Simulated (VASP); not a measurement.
Co: single point with PBE

The system is Co.

```xyz
2
Lattice="2.6247 0.0000 0.0000 -1.3124 2.2731 0.0000 0.0000 0.0000 4.2450" Properties=species:S:1:pos:R:3 pbc="T T T"
Co    1.3124    0.7577    1.0612
Co    0.0000    1.5154    3.1837
```

- Program: VASP 6.6.1
- Task: single point
- Functional: PBE
- Potentials or basis: VASP PAW PBE potentials, release 64 (Co)
- Cutoff: 520 eV
- k mesh: 24 × 24 × 12
- Occupations: gaussian, width 0.15 eV
- Spin: collinear spin, ferromagnetic start
- Starting moments: [1.1, 1.1] μB
- Fixed moment: 2.2 μB

- Pressure: -28.0 GPa
- Net moment: 2.20 μB per cell
- Site moments: Co +1.15 μB
- Valence electrons inside the program's atomic spheres: Co 8.02

Stress tensor (GPa, compression positive):
```
-27.47   0.00   0.00
  0.00 -27.47   0.00
  0.00   0.00 -29.03
```

Run time: 6.8 min on 1 thread of Intel Xeon 8481C (shared host), peak memory 0.39 GiB.

Caveat: the cell stands under tension; the total moment is fixed, so each spin has its own Fermi level and the state may be an excited one.
